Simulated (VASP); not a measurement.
# Mn (Pm-3n) in VASP: notebook, part 2 of 2

VASP 6.6.1. The steps go on from the part before.

**3. Single point, PBEsol**

INCAR reads:

```
SYSTEM = Mn
PREC     = Accurate       ! precision mode
ENCUT    = 520            ! plane-wave cutoff, eV
EDIFF    = 1E-6           ! SCF threshold, eV
ISMEAR   = -1             ! smearing method
SIGMA    = 0.1            ! smearing width, eV
LREAL    = .FALSE.        ! projectors in reciprocal space
LASPH    = .TRUE.         ! aspherical terms in the spheres
NELM     = 80             ! most SCF steps
ALGO     = Normal         ! electronic algorithm
ISIF     = 2              ! what is computed and relaxed
LWAVE    = .FALSE.        ! write WAVECAR
LCHARG   = .FALSE.        ! write CHGCAR
GGA      = PS             ! functional
NBANDS   = 62             ! bands
```

KPOINTS reads:

```
regular mesh
0
G
  8 8 8
  0 0 0
```

POSCAR reads:

```
Mn
1.0
    4.3667542775      0.0000000000      0.0000000000
    0.0000000000      4.3667542775      0.0000000000
    0.0000000000      0.0000000000      4.3667542775
Mn
8
Direct
    0.0000000000      0.0000000000      1.0000000000
    0.5000000000      0.5000000000      0.5000000000
    0.2500000000      0.0000000000      0.5000000000
    0.7500000000      0.0000000000      0.5000000000
    0.5000000000      0.2500000000      1.0000000000
    0.5000000000      0.7500000000      1.0000000000
    1.0000000000      0.5000000000      0.2500000000
    1.0000000000      0.5000000000      0.7500000000
```

Potentials or basis: VASP PAW PBE potentials, release 64 (Mn_pv).

Command:

```
cat potpaw_PBE.64/Mn_pv/POTCAR > POTCAR
mpirun -np 1 vasp_std > vasp.out
```

OUTCAR:

```text
SYSTEM = Mn
   PREC = Accurate
   ENCUT = 520
   EDIFF = 1E-6
   ISMEAR = -1
   LREAL = .FALSE.
   LASPH = .TRUE.
   NELM = 80
   ISIF = 2
   GGA = PS

 ion  position               nearest neighbor table
   1  0.000  0.000  0.000-   3 2.44   4 2.44   5 2.44   6 2.44   7 2.44   8 2.44   3 2.44   4 2.44
                             7 2.44   8 2.44   5 2.44   6 2.44
   2  0.500  0.500  0.500-   3 2.44   4 2.44   5 2.44   6 2.44   7 2.44   8 2.44   5 2.44   6 2.44
                             3 2.44   4 2.44   7 2.44   8 2.44
   3  0.250  0.000  0.500-   4 2.18   4 2.18   1 2.44   1 2.44   2 2.44   2 2.44   8 2.67   5 2.67
                             5 2.67   6 2.67   6 2.67   7 2.67   8 2.67   7 2.67
   4  0.750  0.000  0.500-   3 2.18   3 2.18   1 2.44   1 2.44   2 2.44   2 2.44   8 2.67   5 2.67
                             5 2.67   6 2.67   6 2.67   7 2.67   8 2.67   7 2.67
   5  0.500  0.250  0.000-   6 2.18   6 2.18   1 2.44   2 2.44   2 2.44   1 2.44   8 2.67   4 2.67
                             3 2.67   4 2.67   3 2.67   7 2.67   7 2.67   8 2.67
   6  0.500  0.750  0.000-   5 2.18   5 2.18   1 2.44   2 2.44   2 2.44   1 2.44   8 2.67   4 2.67
                             3 2.67   4 2.67   3 2.67   7 2.67   7 2.67   8 2.67
   7  0.000  0.500  0.250-   8 2.18   8 2.18   1 2.44   2 2.44   1 2.44   2 2.44   3 2.67   4 2.67
                             5 2.67   3 2.67   4 2.67   6 2.67   5 2.67   6 2.67
[... 1765 lines left out ...]

 [... further k-points ...]

------------------------ aborting loop because EDIFF is reached ----------------------------------------

  FORCE on cell =-STRESS in cart. coord.  units (eV):
  Direction    XX          YY          ZZ          XY          YZ          ZX
  --------------------------------------------------------------------------------------
  -------------------------------------------------------------------------------------
  Total        0.1906393      0.1906393      0.1906393     -0.0000000      0.0000000     -0.0000000
  in kB        3.6681479      3.6681479      3.6681479     -0.0000000      0.0000000     -0.0000000
  external PRESSURE =       3.6681479 kB  Pullay stress =       0.0000000 kB

 VOLUME and BASIS-vectors are now :
 -----------------------------------------------------------------------------
  energy-cutoff  :      520.00
  volume of cell :       83.27
      direct lattice vectors                 reciprocal lattice vectors
     4.366754278  0.000000000  0.000000000     0.229003039  0.000000000  0.000000000
     0.000000000  4.366754278  0.000000000     0.000000000  0.229003039  0.000000000
     0.000000000  0.000000000  4.366754278     0.000000000  0.000000000  0.229003039

 POSITION                                       TOTAL-FORCE (eV/Angst)
 -----------------------------------------------------------------------------------
      0.00000      0.00000      0.00000        -0.000000     -0.000000     -0.000000
      2.18338      2.18338      2.18338        -0.000000     -0.000000     -0.000000
      1.09169      0.00000      2.18338        -0.000000      0.000000     -0.000000
      3.27507      0.00000      2.18338         0.000000      0.000000      0.000000
      2.18338      1.09169      0.00000         0.000000      0.000000      0.000000
      2.18338      3.27507      0.00000         0.000000     -0.000000     -0.000000
      0.00000      2.18338      1.09169        -0.000000     -0.000000     -0.000000
      0.00000      2.18338      3.27507        -0.000000     -0.000000      0.000000
 -----------------------------------------------------------------------------------
    total drift:                                0.000000     -0.000000      0.000000

  FREE ENERGIE OF THE ION-ELECTRON SYSTEM (eV)
  ---------------------------------------------------
  free  energy   TOTEN  =       -77.8381666493 eV

  energy  without entropy=      -77.3986008767  energy(sigma->0) =      -77.61838376
```

OSZICAR:

```text
N       E                     dE             d eps       ncg     rms          rms(c)
DAV:   1     0.144332656851E+04    0.14433E+04   -0.57486E+04  4484   0.239E+03
DAV:   2     0.445943860434E+02   -0.13987E+04   -0.13682E+04  4340   0.690E+02
DAV:   3    -0.858668929572E+02   -0.13046E+03   -0.12409E+03  5244   0.213E+02
DAV:   4    -0.921440223614E+02   -0.62771E+01   -0.59385E+01  5456   0.426E+01
DAV:   5    -0.923771293857E+02   -0.23311E+00   -0.22385E+00  5278   0.795E+00    0.421E+01
DAV:   6    -0.798222473173E+02    0.12555E+02   -0.11892E+02  4948   0.746E+01    0.192E+01
DAV:   7    -0.978557245453E+02   -0.18033E+02   -0.17361E+02  5886   0.753E+01    0.568E+01
DAV:   8    -0.777666420593E+02    0.20089E+02   -0.83737E+01  5944   0.524E+01    0.935E+00
DAV:   9    -0.778939923186E+02   -0.12735E+00   -0.62547E+00  5784   0.133E+01    0.252E+00
DAV:  10    -0.779064619893E+02   -0.12470E-01   -0.73680E-01  5608   0.705E+00    0.409E+00
DAV:  11    -0.778527985535E+02    0.53663E-01   -0.11998E-01  6070   0.314E+00    0.198E+00
DAV:  12    -0.778384300367E+02    0.14369E-01   -0.61232E-02  5886   0.187E+00    0.450E-01
DAV:  13    -0.778386683055E+02   -0.23827E-03   -0.38419E-03  4798   0.466E-01    0.399E-01
DAV:  14    -0.778382020809E+02    0.46622E-03   -0.45015E-03  6038   0.535E-01    0.914E-02
DAV:  15    -0.778381791499E+02    0.22931E-04   -0.52726E-04  5948   0.201E-01    0.561E-02
DAV:  16    -0.778381690607E+02    0.10089E-04   -0.27146E-05  5916   0.480E-02    0.224E-02
DAV:  17    -0.778381670726E+02    0.19881E-05   -0.45166E-06  4420   0.145E-02    0.924E-03
DAV:  18    -0.778381666493E+02    0.42323E-06   -0.15976E-06  2792   0.896E-03
   1 F= -.77838167E+02 E0= -.77618384E+02  d E =-.439566E+00
```

stdout:

```text
POSCAR found type information on POSCAR Mn
 POSCAR found :  1 types and       8 ions
 scaLAPACK will be used
 -----------------------------------------------------------------------------
|                                                                             |
|                                                                             |
|     You enforced a specific xc type in the INCAR file but a different       |
|     I HOPE YOU KNOW WHAT YOU ARE DOING!                                     |
|                                                                             |
 -----------------------------------------------------------------------------

 LDA part: xc-table for (Slater+PW92), standard interpolation
 POSCAR, INCAR and KPOINTS ok, starting setup
 FFT: planning ... GRIDC
 FFT: planning ... GRID_SOFT
 FFT: planning ... GRID
 WAVECAR not read
 entering main loop
```

Run time: 3.9 min. Hardware: 1 thread of Intel Xeon 6975P-C (Granite Rapids), shared host; peak memory 0.24 GiB.

What came out:

```yaml
Free_energy: -77.8382 eV
Pressure: 0.4 GPa
Band_gap_on_the_k_mesh: zero (bands 52 and 53 overlap by 0.47 eV)
```

Caveat: the PAW data sets were made with another functional, which shifts forces and pressure a little; the run has no spin polarisation.

**4. Relaxation of cell and atoms, PBEsol**

This run uses another cell than the first one, of 11.75 Å³/atom.

INCAR reads:

```
  ALGO = Normal
  EDIFF = 1E-6
  EDIFFG = -0.01
  ENCUT = 600
  GGA = PS
  IBRION = 2
  ISIF = 3
  ISMEAR = -1
  LASPH = T
  LCHARG = F
  LREAL = F
  LWAVE = F
  NELM = 60
  NSW = 80
  PREC = Accurate
  SIGMA = 0.1
```

KPOINTS reads:

```
k-points
0
Gamma
  6 6 6
```

POSCAR reads:

```
Mn
1.0
    4.5467736727      0.0000000000      0.0000000000
    0.0000000000      4.5467736727      0.0000000000
    0.0000000000      0.0000000000      4.5467736727
Mn
8
Direct
    0.0000000000      0.0000000000      0.0000000000
    0.5000000000      0.5000000000      0.5000000000
    0.2500000000      0.0000000000      0.5000000000
    0.7500000000      0.0000000000      0.5000000000
    0.5000000000      0.2500000000      0.0000000000
    0.5000000000      0.7500000000      0.0000000000
    0.0000000000      0.5000000000      0.2500000000
    0.0000000000      0.5000000000      0.7500000000
```

Potentials or basis: VASP PAW PBE potentials, release 64 (Mn_pv).

Command:

```
cat potpaw_PBE.64/Mn_pv/POTCAR > POTCAR
mpirun -np 1 vasp_std > vasp.out
```

OUTCAR:

```text
EDIFF = 1E-6
   EDIFFG = -0.01
   ENCUT = 600
   GGA = PS
   IBRION = 2
   ISIF = 3
   ISMEAR = -1
   LASPH = T
   LREAL = F
   NELM = 60
   NSW = 80
   PREC = Accurate

 ion  position               nearest neighbor table
   1  0.000  0.000  0.000-   3 2.54   4 2.54   5 2.54   6 2.54   7 2.54   8 2.54   3 2.54   4 2.54
                             7 2.54   8 2.54   5 2.54   6 2.54
   2  0.500  0.500  0.500-   3 2.54   4 2.54   5 2.54   6 2.54   7 2.54   8 2.54   5 2.54   6 2.54
                             3 2.54   4 2.54   7 2.54   8 2.54
   3  0.250  0.000  0.500-   4 2.27   4 2.27   1 2.54   1 2.54   2 2.54   2 2.54   5 2.78   6 2.78
                             6 2.78   5 2.78   8 2.78   7 2.78   8 2.78   7 2.78
   4  0.750  0.000  0.500-   3 2.27   3 2.27   1 2.54   1 2.54   2 2.54   2 2.54   5 2.78   6 2.78
                             6 2.78   5 2.78   8 2.78   7 2.78   8 2.78   7 2.78
   5  0.500  0.250  0.000-   6 2.27   6 2.27   1 2.54   2 2.54   2 2.54   1 2.54   3 2.78   4 2.78
                             3 2.78   4 2.78   8 2.78   7 2.78   7 2.78   8 2.78
   6  0.500  0.750  0.000-   5 2.27   5 2.27   1 2.54   2 2.54   2 2.54   1 2.54   3 2.78   4 2.78
                             3 2.78   4 2.78   8 2.78   7 2.78   7 2.78   8 2.78
   7  0.000  0.500  0.250-   8 2.27   8 2.27   1 2.54   2 2.54   1 2.54   2 2.54   3 2.78   4 2.78
                             5 2.78   3 2.78   4 2.78   6 2.78   5 2.78   6 2.78
   8  0.000  0.500  0.750-   7 2.27   7 2.27   1 2.54   2 2.54   1 2.54   2 2.54   3 2.78   4 2.78
                             5 2.78   3 2.78   4 2.78   6 2.78   5 2.78   6 2.78

  LATTYP: Found a simple cubic cell.
 ALAT       =     4.5467736727

  Lattice vectors:

 A1 = (   4.5467736727,   0.0000000000,   0.0000000000)
 A2 = (   0.0000000000,   4.5467736727,   0.0000000000)
 A3 = (   0.0000000000,   0.0000000000,   4.5467736727)

Analysis of symmetry for initial positions (statically):
=====================================================================
 Subroutine PRICEL returns:
 Original cell was already a primitive cell.

 Routine SETGRP: Setting up the symmetry group for a
 simple cubic supercell.

 Subroutine GETGRP returns: Found 48 space group operations
 (whereof 24 operations were pure point group operations)
 out of a pool of 48 trial point group operations.

The static configuration has the point symmetry T_h .
 The point group associated with its full space group is O_h .

Analysis of symmetry for dynamics (positions and initial velocities):
=====================================================================
[... 129 lines left out ...]
   NELECT =     104.0000    total number of electrons
   NUPDOWN=      -1.0000    fix difference up-down
   EMIN   =  10.00;   EMAX   =-10.00  energy-range for DOS
   EFERMI =   0.00;   METHOD = LEGACY
   ISMEAR =    -1;   SIGMA  =   0.10  broadening in eV -4-tet -1-fermi 0-gaus
   EFERMI_NEDOS =   21; number of points for ismear=-14 and -15
   IALGO  =     38    algorithm
   IMIX   =      4    mixing-type and parameters
     AMIX     =   0.40;   BMIX     =  1.00
     AMIX_MAG =   1.60;   BMIX_MAG =  1.00
  volume/ion in A,a.u.               =      11.75        79.29
  Fermi-wavevector in a.u.,A,eV,Ry     =   1.693230  3.199741 39.008279  2.867028
  Thomas-Fermi vector in A             =   2.774673
   LORBIT       =      0    0 simple, 1 ext, 2 COOP (PROOUT), +10 PAW based schemes
   GGA     = PS    functional components
   LHFCALC =     F    Hartree Fock is set to
   AEXX    =    0.0000 exact exchange contribution
   IVDW    =     0    specifies the selected vdW correction
   LEPSILON=     F    determine dielectric tensor
   LRPA    =     F    only Hartree local field effects (RPA)
 conjugate gradient relaxation of ions
 non-spin polarized calculation
  energy-cutoff  :      600.00
  volume of cell :       94.00
 maximum number of plane-waves:      3178
   NGX = 19   NGY = 19   NGZ = 19

--------------------------------------- Ionic step        1  -------------------------------------------

 number of electron     104.0000202 magnetization

 Free energy of the ion-electron system (eV)
  ---------------------------------------------------
  ext. energy  EPLUGINS =         0.00000000
  ---------------------------------------------------
  free energy    TOTEN  =       -76.83111828 eV

  energy without entropy =      -76.34169216  energy(sigma->0) =      -76.58640522

 E-fermi :   9.2938     XC(G=0): -13.6424

 val. band max:        9.2840788083   @ k =   0.1667   0.1667   0.0000
 cond. band min:       9.3025754801   @ k =   0.5000   0.1667   0.0000
 fundamental gap:      0.0184966718
 Fermi energy:         9.2938435514

 k-point     1 :       0.0000    0.0000    0.0000
  band No.  band energies     occupation
      1     -39.2153      2.00000
      2     -39.2153      2.00000
      3     -39.1477      2.00000
      4     -38.9485      2.00000
      5     -38.9485      2.00000
      6     -38.9485      2.00000
[... 1540 lines left out ...]
--------------------------------------- Ionic step        7  -------------------------------------------

 number of electron     103.9999911 magnetization

 Free energy of the ion-electron system (eV)
  ---------------------------------------------------
  ext. energy  EPLUGINS =         0.00000000
  ---------------------------------------------------
  free energy    TOTEN  =       -77.89233288 eV

  energy without entropy =      -77.48971271  energy(sigma->0) =      -77.69102279

 E-fermi :  11.0040     XC(G=0): -14.3766

 val. band max:       10.9900352005   @ k =   0.1667   0.1667   0.0000
 cond. band min:      11.0111568144   @ k =   0.5000   0.1667   0.0000
 fundamental gap:      0.0211216139
 Fermi energy:        11.0039659903

 k-point     1 :       0.0000    0.0000    0.0000
  band No.  band energies     occupation
      1     -37.8016      2.00000
      2     -37.8016      2.00000
      3     -37.6968      2.00000
      4     -37.4363      2.00000
      5     -37.4363      2.00000
      6     -37.4363      2.00000
[... 1324 lines left out ...]
  FREE ENERGIE OF THE ION-ELECTRON SYSTEM (eV)
  ---------------------------------------------------
  free  energy   TOTEN  =       -77.8923328775 eV

  energy  without entropy=      -77.4897127081  energy(sigma->0) =      -77.69102279

 reached required accuracy - stopping structural energy minimisation
```

OSZICAR:

```text
N       E                     dE             d eps       ncg     rms          rms(c)
DAV:   1     0.150732320917E+04    0.15073E+04   -0.62832E+04  2592   0.256E+03
DAV:   2     0.497909523357E+02   -0.14575E+04   -0.14298E+04  2480   0.718E+02
DAV:   3    -0.845769678764E+02   -0.13437E+03   -0.12773E+03  3094   0.215E+02
DAV:   4    -0.921949684239E+02   -0.76180E+01   -0.72612E+01  3176   0.441E+01
[... 82 lines left out ...]
DAV:   4    -0.778923551905E+02    0.16399E-02   -0.82479E-03  3496   0.770E-01    0.426E-02
DAV:   5    -0.778923381043E+02    0.17086E-04   -0.18210E-04  2710   0.977E-02    0.181E-02
DAV:   6    -0.778923345318E+02    0.35726E-05   -0.25047E-05  3084   0.304E-02    0.375E-03
DAV:   7    -0.778923330142E+02    0.15175E-05   -0.76271E-07  1484   0.843E-03    0.102E-03
DAV:   8    -0.778923328775E+02    0.13672E-06   -0.18620E-07  1342   0.292E-03
   7 F= -.77892333E+02 E0= -.77691023E+02  d E =-.592776E-04
```

CONTCAR:

```text
Mn
   1.00000000000000
     4.3665820684960552   -0.0000000000000000   -0.0000000000000000
     0.0000000000000000    4.3665820684960552   -0.0000000000000000
    -0.0000000000000000   -0.0000000000000000    4.3665820684960552
  Mn
     8
Direct
     0.0000000000000000    0.0000000000000000    0.0000000000000000
     0.5000000000000000    0.5000000000000000    0.5000000000000000
     0.2500000000000000    0.0000000000000000    0.5000000000000000
     0.7500000000000000    0.0000000000000000    0.5000000000000000
     0.5000000000000000    0.2500000000000000    0.0000000000000000
     0.5000000000000000    0.7500000000000000    0.0000000000000000
     0.0000000000000000    0.5000000000000000    0.2500000000000000
     0.0000000000000000    0.5000000000000000    0.7500000000000000

  0.00000000E+00  0.00000000E+00  0.00000000E+00
  0.00000000E+00  0.00000000E+00  0.00000000E+00
  0.00000000E+00  0.00000000E+00  0.00000000E+00
  0.00000000E+00  0.00000000E+00  0.00000000E+00
  0.00000000E+00  0.00000000E+00  0.00000000E+00
  0.00000000E+00  0.00000000E+00  0.00000000E+00
  0.00000000E+00  0.00000000E+00  0.00000000E+00
  0.00000000E+00  0.00000000E+00  0.00000000E+00
```

Run time: 14 min. Hardware: 1 thread of Intel Xeon 6975P-C (Granite Rapids), shared host; peak memory 0.26 GiB.

Results:

* Free energy: -77.8923 eV
* Relaxed volume: 10.41 Å³/atom
* Relaxed cell: a = 4.367 Å, b = 4.367 Å, c = 4.367 Å, α = 90.00°, β = 90.00°, γ = 90.00°
* Space group after relaxing (to 0.1 Å): Pm-3n (No. 223)
* Energy gained by relaxing: 132.7 meV/atom
* Ionic steps: 7
* Pressure after relaxing: 0.0 GPa
* Band gap on the k mesh: zero (bands 52 and 53 overlap by 0.31 eV)

Step by step:
| step | energy change (eV) | largest force (eV/Å) | pressure (GPa) | volume (Å³) |
| --- | --- | --- | --- | --- |
| 1 | 0.0000 | 0.0000 | -28.22 | 94.00 |
| 2 | 2.4894 | 0.0000 | 92.41 | 68.56 |
| 3 | -1.0575 | 0.0000 | -2.11 | 83.83 |
| 4 | -1.0610 | 0.0000 | -0.48 | 83.39 |
| 5 | -1.0612 | 0.0000 | 0.25 | 83.19 |
| 6 | -1.0611 | 0.0000 | -0.36 | 83.36 |
| 7 | -1.0612 | 0.0000 | -0.01 | 83.26 |

Final structure:
```
Mn
1.0
     4.36658    0.00000    0.00000
     0.00000    4.36658    0.00000
     0.00000    0.00000    4.36658
Mn
8
Cartesian
  0.0000 0.0000 0.0000
  2.1833 2.1833 2.1833
  1.0916 0.0000 2.1833
  3.2749 0.0000 2.1833
  2.1833 1.0916 0.0000
  2.1833 3.2749 0.0000
  0.0000 2.1833 1.0916
  0.0000 2.1833 3.2749
```

Caveat: the PAW data sets were made with another functional, which shifts forces and pressure a little; the run has no spin polarisation.

**5. Summary**

```csv
task,cell,k mesh,cutoff (eV),gap on the mesh (eV),pressure (GPa)
single point,"a = 4.367 Å, 8 atoms",6 × 6 × 6,520,none,0.1
single point,"a = 4.367 Å, 8 atoms",8 × 8 × 8,520,none,0.4
relaxation of cell and atoms,"relaxed from a = 4.547 Å, 8 atoms",6 × 6 × 6,600,none,0.0
```

Alike in all rows: level PBEsol; potentials or basis VASP PAW PBE potentials, release 64 (Mn_pv); no spin polarisation; smearing fermi-dirac 0.1 eV.

Caveats: the PAW data sets were made with another functional, which shifts forces and pressure a little; the run has no spin polarisation.

Total energies depend on the potentials used, so only differences within one code and one set of settings carry meaning.

The gap in the log of VASP goes by the Fermi energy; the results here count the filled bands.